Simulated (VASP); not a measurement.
# Ge in VASP: single point with PBE+D4

Aim: the single point of Ge with PBE+D4.

Program: VASP 6.6.1. These are calculated values, not measurements. Logs are shortened: lines on timing, memory, paths and dates and some standing lists are left out, and cuts for length are marked.

**1. The cell of the first run**

The cell holds a slab with vacuum, 2 atoms: a = 4.037 Å, b = 4.037 Å, c = 20.530 Å, α = 90.00°, β = 90.00°, γ = 120.00°.

**2. Single point, PBE+D4**

Input file INCAR:

```
SYSTEM = Ge
ALGO     = Normal         ! electronic algorithm
DIPOL    = 0.5 0.5 0.386
EDIFF    = 1E-6           ! SCF threshold, eV
ENCUT    = 410            ! plane-wave cutoff, eV
GGA      = PE             ! functional
GGA_COMPAT= .FALSE.      
IDIPOL   = 3            
ISIF     = 2              ! what is computed and relaxed
ISMEAR   = 0              ! smearing method
IVDW     = 13             ! dispersion correction
LASPH    = .TRUE.         ! aspherical terms in the spheres
LCHARG   = .TRUE.         ! write CHGCAR
LDIPOL   = .TRUE.       
LELF     = .TRUE.         ! ELF
LREAL    = .FALSE.        ! projectors in reciprocal space
LVACPOTAV= .TRUE.       
LVHAR    = .TRUE.       
LWAVE    = .FALSE.        ! write WAVECAR
NBANDS   = 21             ! bands
NELM     = 120            ! most SCF steps
NELMDL   = -8           
PREC     = Accurate       ! precision mode
SIGMA    = 0.04           ! smearing width, eV
```

Input file KPOINTS:

```
k-points
0
G
  12 12 1
  0 0 0
```

Input file POSCAR:

```
Ge
1.0
    4.0370757591      0.0000000000      0.0000000000
   -2.0185378796      3.4962101644      0.0000000000
    0.0000000000      0.0000000000     20.5300000000
Ge
2
Direct
    0.3333333333      0.6666666667      0.3683908866
    0.6666666667      0.3333333333      0.4034771430
```

Potentials or basis: VASP PAW PBE potentials, release 64 (Ge_d).

The run is started by

```sh
cat potpaw_PBE.64/Ge_d/POTCAR > POTCAR
mpirun -np 1 vasp_std > vasp.out
```

OUTCAR:

```text
SYSTEM = Ge
   EDIFF = 1E-6
   ENCUT = 410
   GGA = PE
   ISIF = 2
   ISMEAR = 0
   IVDW = 13
   LASPH = .TRUE.
   LREAL = .FALSE.
   NELM = 120
   NELMDL = -8
   PREC = Accurate

 ion  position               nearest neighbor table
   1  0.333  0.667  0.368-   2 2.44   2 2.44   2 2.44
   2  0.667  0.333  0.403-   1 2.44   1 2.44   1 2.44

  LATTYP: Found a hexagonal cell.
 ALAT       =     4.0370757591
 C/A-ratio  =     5.0853640667

  Lattice vectors:

 A1 = (   4.0370757591,   0.0000000000,   0.0000000000)
 A2 = (  -2.0185378796,   3.4962101644,   0.0000000000)
 A3 = (   0.0000000000,   0.0000000000,  20.5300000000)

Analysis of symmetry for initial positions (statically):
=====================================================================
 Subroutine PRICEL returns:
 Original cell was already a primitive cell.

 Routine SETGRP: Setting up the symmetry group for a
 hexagonal supercell.

 Subroutine GETGRP returns: Found 12 space group operations
 (whereof  6 operations were pure point group operations)
 out of a pool of 24 trial point group operations.

The static configuration has the point symmetry C_3v.
 The point group associated with its full space group is D_3d.

Analysis of symmetry for dynamics (positions and initial velocities):
=====================================================================
 Subroutine PRICEL returns:
 Original cell was already a primitive cell.

 Routine SETGRP: Setting up the symmetry group for a
 hexagonal supercell.

 Subroutine GETGRP returns: Found 12 space group operations
 (whereof  6 operations were pure point group operations)
 out of a pool of 24 trial point group operations.

The dynamic configuration has the point symmetry C_3v.
 The point group associated with its full space group is D_3d.

 Subroutine INISYM returns: Found 12 space group operations
 (whereof  6 operations are pure point group operations),
 and found     1 'primitive' translations

----------------------------------------------------------------------------------------

                                     Primitive cell

  volume of cell :     289.7700

  direct lattice vectors                    reciprocal lattice vectors
     4.037075759  0.000000000  0.000000000     0.247704046  0.143011998  0.000000000
    -2.018537880  3.496210164  0.000000000     0.000000000  0.286023995  0.000000000
     0.000000000  0.000000000 20.530000000     0.000000000  0.000000000  0.048709206

  length of vectors
     4.037075759  4.037075759 20.530000000     0.286023995  0.286023995  0.048709206

  position of ions in fractional coordinates (direct lattice)
     0.333333333  0.666666667  0.368390887
     0.666666667  0.333333333  0.403477143

  ion indices of the primitive-cell ions
   primitive index   ion index
                 1           1
                 2           2

----------------------------------------------------------------------------------------

 KPOINTS: k-points

Automatic generation of k-mesh.
 Grid dimensions read from file:
 generate k-points for:   12   12    1

 Generating k-lattice:

  Cartesian coordinates                     Fractional coordinates (reciprocal lattice)
     0.020642004  0.011917666  0.000000000     0.083333333  0.000000000  0.000000000
     0.000000000  0.023835333  0.000000000     0.000000000  0.083333333  0.000000000
     0.000000000  0.000000000  0.048709206     0.000000000  0.000000000  1.000000000

  Length of vectors
     0.023835333  0.023835333  0.048709206

  Shift w.r.t. Gamma in fractional coordinates (k-lattice)
     0.000000000  0.000000000  0.000000000

 Subroutine IBZKPT returns following result:
 ===========================================

 Found     19 irreducible k-points:

 Following reciprocal coordinates:
            Coordinates               Weight
  0.000000  0.000000  0.000000      1.000000
  0.083333  0.000000  0.000000      6.000000
  0.166667  0.000000  0.000000      6.000000
  0.250000  0.000000  0.000000      6.000000
  0.333333  0.000000  0.000000      6.000000
  0.416667  0.000000  0.000000      6.000000
[... 11 lines left out ...]
  0.333333  0.250000  0.000000     12.000000
  0.333333  0.333333  0.000000      2.000000
   k-points           NKPTS =     19   k-points in BZ     NKDIM =     19   number of bands    NBANDS=     21
   number of dos      NEDOS =    301   number of ions     NIONS =      2
   total plane-waves  NPLWV = 109760
   dimension x,y,z NGX =    28 NGY =   28 NGZ =  140
   dimension x,y,z NGXF=    56 NGYF=   56 NGZF=  280
   ions per type =               2
   NGX,Y,Z   is equivalent  to a cutoff of  11.53, 11.53, 11.34 a.u.
   NGXF,Y,Z  is equivalent  to a cutoff of  23.06, 23.06, 22.67 a.u.
 SYSTEM =  Ge
   PREC   = accura    normal or accurate (medium, high low for compatibility)
   ISTART =      0    job   : 0-new  1-cont  2-samecut
   ICHARG =      2    charge: 1-file 2-atom 10-const
   ISPIN  =      1    spin polarized calculation?
   LNONCOLLINEAR =      F non collinear calculations
   LSORBIT =      F    spin-orbit coupling
   LASPH  =      T    aspherical Exc in radial PAW
   ENCUT  =  410.0 eV  30.13 Ry    5.49 a.u.   6.67  6.67 33.90*2*pi/ulx,y,z
   NELM   =    120;   NELMIN=  2; NELMDL= -8     # of ELM steps
   EDIFF  = 0.1E-05   stopping-criterion for ELM
   LREAL  =      F    real-space projection
[... 7 lines left out ...]
   TEBEG  =    0.0;   TEEND  =   0.0 temperature during run
   PSTRESS=    0.0 pullay stress
   NELECT =      28.0000    total number of electrons
   NUPDOWN=      -1.0000    fix difference up-down
   EMIN   =  10.00;   EMAX   =-10.00  energy-range for DOS
   EFERMI =   0.00;   METHOD = LEGACY
   ISMEAR =     0;   SIGMA  =   0.04  broadening in eV -4-tet -1-fermi 0-gaus
   EFERMI_NEDOS =   21; number of points for ismear=-14 and -15
   IALGO  =     38    algorithm
   IMIX   =      4    mixing-type and parameters
     AMIX     =   0.40;   BMIX     =  1.00
     AMIX_MAG =   1.60;   BMIX_MAG =  1.00
  volume/ion in A,a.u.               =     144.88       977.73
  Fermi-wavevector in a.u.,A,eV,Ry     =   0.751236  1.419630  7.678523  0.564356
  Thomas-Fermi vector in A             =   1.848171
   LORBIT       =      0    0 simple, 1 ext, 2 COOP (PROOUT), +10 PAW based schemes
   GGA     = PE    functional components
   LHFCALC =     F    Hartree Fock is set to
   AEXX    =    0.0000 exact exchange contribution
   IVDW    =    13    specifies the selected vdW correction
   LEPSILON=     F    determine dielectric tensor
   LRPA    =     F    only Hartree local field effects (RPA)
 non-spin polarized calculation
 Gauss-broadening in eV      SIGMA  =   0.04
  energy-cutoff  :      410.00
  volume of cell :      289.77
 maximum number of plane-waves:      5503
 NGX is ok and might be reduce to    28

 dipolmoment           0.000000      0.000000      0.000002 electrons x Angstroem

 number of electron      28.0000016 magnetization

 dipolmoment           0.000000      0.000000     -0.000003 electrons x Angstroem

 Free energy of the ion-electron system (eV)
  ---------------------------------------------------
  ext. energy  EPLUGINS =         0.00000000
  ---------------------------------------------------
  free energy    TOTEN  =        -8.07396369 eV

  energy without entropy =       -8.07333681  energy(sigma->0) =       -8.07365025

 E-fermi :  -3.0515     XC(G=0):  -2.2755

 val. band max:       -3.0514520517   @ k =   0.3333   0.3333   0.0000
 cond. band min:      -3.0514493284   @ k =   0.3333   0.3333   0.0000
 fundamental gap:      0.0000027232
 Fermi energy:        -3.0514506899

 k-point     1 :       0.0000    0.0000    0.0000
  band No.  band energies     occupation
      1     -27.4933      2.00000
      2     -27.4933      2.00000
      3     -27.4427      2.00000
      4     -27.4427      2.00000
      5     -27.4392      2.00000
      6     -27.3862      2.00000
[... 13 lines left out ...]
     20       1.3295      0.00000
     21       2.1191      0.00000

 k-point     2 :       0.0833    0.0000    0.0000
  band No.  band energies     occupation
      1     -27.4968      2.00000
      2     -27.4954      2.00000
      3     -27.4511      2.00000
      4     -27.4391      2.00000
      5     -27.4287      2.00000
      6     -27.3815      2.00000
[... 13 lines left out ...]
     20       1.4112      0.00000
     21       2.1557      0.00000

 k-point     3 :       0.1667    0.0000    0.0000
  band No.  band energies     occupation
      1     -27.5034      2.00000
      2     -27.4998      2.00000
      3     -27.4604      2.00000
      4     -27.4308      2.00000
      5     -27.4167      2.00000
      6     -27.3685      2.00000
[... 13 lines left out ...]
     20       1.8971      0.00000
     21       2.2517      0.00000

 k-point     4 :       0.2500    0.0000    0.0000
  band No.  band energies     occupation
      1     -27.5084      2.00000
      2     -27.5038      2.00000
      3     -27.4699      2.00000
      4     -27.4216      2.00000
      5     -27.4082      2.00000
      6     -27.3498      2.00000
[... 13 lines left out ...]
     20       2.7773      0.00000
     21       2.8572      0.00000

 k-point     5 :       0.3333    0.0000    0.0000
  band No.  band energies     occupation
      1     -27.5095      2.00000
      2     -27.5063      2.00000
      3     -27.4795      2.00000
      4     -27.4141      2.00000
      5     -27.4041      2.00000
      6     -27.3309      2.00000
[... 13 lines left out ...]
     20       3.4676      0.00000
     21       3.6787      0.00000
[... 262 lines left out ...]
     20       4.4801      0.00000
     21       4.6357      0.00000

 k-point    17 :       0.2500    0.2500    0.0000
  band No.  band energies     occupation
      1     -27.5214      2.00000
      2     -27.5033      2.00000
      3     -27.4898      2.00000
      4     -27.4090      2.00000
      5     -27.3651      2.00000
      6     -27.3380      2.00000
[... 13 lines left out ...]
     20       3.5934      0.00000
     21       3.7166      0.00000

 k-point    18 :       0.3333    0.2500    0.0000
  band No.  band energies     occupation
      1     -27.5246      2.00000
      2     -27.5005      2.00000
      3     -27.4952      2.00000
      4     -27.4029      2.00000
      5     -27.3590      2.00000
      6     -27.3371      2.00000
[... 13 lines left out ...]
     20       4.0353      0.00000
     21       4.4309      0.00000

 k-point    19 :       0.3333    0.3333    0.0000
  band No.  band energies     occupation
      1     -27.5269      2.00000
      2     -27.4982      2.00000
      3     -27.4982      2.00000
      4     -27.4004      2.00000
      5     -27.3459      2.00000
      6     -27.3387      2.00000
[... 13 lines left out ...]
     20       3.8472      0.00000
     21       4.0498      0.00000

------------------------ aborting loop because EDIFF is reached ----------------------------------------

  DFT-D4 for vdW energy calculation

  Edisp (eV):   -0.35778

  FORCE on cell =-STRESS in cart. coord.  units (eV):
  Direction    XX          YY          ZZ          XY          YZ          ZX
  --------------------------------------------------------------------------------------
  -------------------------------------------------------------------------------------
  Total      -0.52058    -0.52058    -0.22354     0.00000     0.00000     0.00000
  in kB      -2.87834    -2.87834    -1.23599     0.00000     0.00000     0.00000
  external pressure =       -2.33 kB  Pullay stress =        0.00 kB

 VOLUME and BASIS-vectors are now :
 -----------------------------------------------------------------------------
  energy-cutoff  :      410.00
  volume of cell :      289.77
      direct lattice vectors                 reciprocal lattice vectors
     4.037075759  0.000000000  0.000000000     0.247704046  0.143011998  0.000000000
    -2.018537880  3.496210164  0.000000000     0.000000000  0.286023995  0.000000000
     0.000000000  0.000000000 20.530000000     0.000000000  0.000000000  0.048709206

 POSITION                                       TOTAL-FORCE (eV/Angst)
 -----------------------------------------------------------------------------------
     -0.00000      2.33081      7.56306        -0.000000     -0.000000      0.170907
      2.01854      1.16540      8.28339         0.000000      0.000000     -0.170907
 -----------------------------------------------------------------------------------
    total drift:                               -0.000000     -0.000000     -0.000434

  FREE ENERGIE OF THE ION-ELECTRON SYSTEM (eV)
  ---------------------------------------------------
  free  energy   TOTEN  =        -8.4317419198 eV

  energy  without entropy=       -8.4311150425  energy(sigma->0) =       -8.43142848

 vacuum level on the upper side and lower side of the slab         1.424         1.424
```

Wall time 2.9 min (1 thread of Intel Xeon 8481C, shared host); peak memory 0.34 GiB.

What came out:

| Property | Result |
| --- | --- |
| Free energy | -8.4317 eV |
| Largest force | 0.171 eV/Å |
| Band gap on the k mesh | zero (filled and empty bands touch) |
| Dispersion energy per atom | -0.179 eV |

Forces in eV/Å, atoms in the order of the input:
```
Ge   0.000  0.000  0.171
Ge   0.000  0.000 -0.171
```

Levels at points of the mesh, in eV from the Fermi level:
```csv
k point,band 10,band 11,band 12,band 13,band 14,band 15,band 16,band 17,band 18,band 19
"(0.00, 0.00, 0.00)",-24.17,-11.17,-3.56,-0.35,-0.35,0.65,2.25,3.94,3.94,4.30
"(0.50, 0.00, 0.00)",-24.12,-9.14,-7.31,-1.87,-1.16,0.68,1.75,5.41,6.35,6.87
```
